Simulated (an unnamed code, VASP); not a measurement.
## One calculation of Ru, two programs

```
Ru
1.0
     2.70580    0.00000    0.00000
    -1.35290    2.34329    0.00000
     0.00000    0.00000    4.28190
Ru
2
Direct
  0.33333 0.66667 0.25000
  0.66667 0.33333 0.75000
```

Alike in both runs: task electric field gradients; functional PBEsol; k mesh 14 × 14 × 8; occupations fermi-dirac, width 0.03 eV; no spin polarisation.

```csv
,VASP,unnamed code
version,VASP 6.6.1,unnamed code
potentials or method,"VASP PAW PBE potentials, release 64 (Ru_pv)","PAW with the unnamed code's default frozen-core files, scalar-relativistic"
plane-wave cutoff (eV),520,420
valence electrons in the cell,28,32
```

```csv
,VASP,unnamed code,unnamed code less VASP
pressure (GPa),-6.3,-6.3,+0.09
"traceless stress, the component that is largest in VASP (GPa)",-1.37,-1.38,-0.016
size of Vzz on the site where it differs most (V/Å²),13.3,9.4,-3.97
```

VASP's potentials were made for PBE, not for PBEsol. VASP's potentials hold 28 valence electrons a cell and the unnamed code's 32, so a difference there can come from the potentials and not from the codes.

Cost of the runs:

- unnamed code: 15 s of wall time on 1 thread of an Intel Xeon Platinum 8488C (Sapphire Rapids), started by `dft run input.yaml --threads 1 --pin off --max-ram 3072MiB --backend cpu --events-out ev --progress --plain --runs-dir out`.

Each run was timed once on a shared host, so it is rough. A run may also have computed things that aren't shown. The unnamed code was a development build.
